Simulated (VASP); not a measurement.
A run of VASP 6.6.1:

The input POSCAR:

```
BeSe
1.0
    0.0000000000      2.5643587674      2.5643587674
    2.5643587674      0.0000000000      2.5643587674
    2.5643587674      2.5643587674      0.0000000000
Be Se
1 1
Direct
    0.0000000000      0.0000000000      0.0000000000
    0.2500000000      0.2500000000      0.2500000000
```

INCAR.step1

```
ALGO     = Normal         # electronic algorithm
EDIFF    = 1E-5           # SCF threshold, eV
ENCUT    = 520            # plane-wave cutoff, eV
GGA      = PE             # functional
GGA_COMPAT= F            
ISIF     = 2              # what is computed and relaxed
ISMEAR   = 0              # smearing method
LASPH    = T              # aspherical terms in the spheres
LCHARG   = F              # write CHGCAR
LREAL    = F              # projectors in reciprocal space
LWAVE    = T              # write WAVECAR
NBANDS   = 11             # bands
NELM     = 120            # most SCF steps
PREC     = Accurate       # precision mode
SIGMA    = 0.01           # smearing width, eV
```

Contents of INCAR.step2:

```
ALGO     = Normal         # electronic algorithm
EDIFF    = 1E-6           # SCF threshold, eV
ENCUT    = 520            # plane-wave cutoff, eV
GGA      = PE             # functional
GGA_COMPAT= F            
HFSCREEN = 0.2079         # screening, 1/A
ISIF     = 2              # what is computed and relaxed
ISMEAR   = 0              # smearing method
ISTART   = 1            
LASPH    = T              # aspherical terms in the spheres
LCHARG   = F              # write CHGCAR
LHFCALC  = T              # exact exchange
LREAL    = F              # projectors in reciprocal space
LWAVE    = F              # write WAVECAR
NBANDS   = 11             # bands
NELM     = 120            # most SCF steps
PREC     = Accurate       # precision mode
PRECFOCK = Normal       
SIGMA    = 0.01           # smearing width, eV
```

KPOINTS

```
k-points
0
Gamma
  6 6 6
```

Potentials or basis: VASP PAW PBE potentials, release 64 (Be, Se).

Command:

```bash
$ cat potpaw_PBE.64/Be/POTCAR potpaw_PBE.64/Se/POTCAR > POTCAR
$ cp INCAR.step1 INCAR
$ mpirun -np 1 vasp_std > vasp.out
$ cp INCAR.step2 INCAR
$ mpirun -np 1 vasp_std > vasp.out
```

Hardware: 1 thread of Intel(R) Xeon(R) Platinum 8259CL CPU @ 2.50GHz (Skylake/Cascade Lake) (shared host).

**Question.** Estimate the wall time of this run.

**Answer.** Wall time 12 min on 1 thread of Intel(R) Xeon(R) Platinum 8259CL CPU @ 2.50GHz (Skylake/Cascade Lake), with other jobs on the host, peak memory 0.28 GiB. Counts: k points 16.
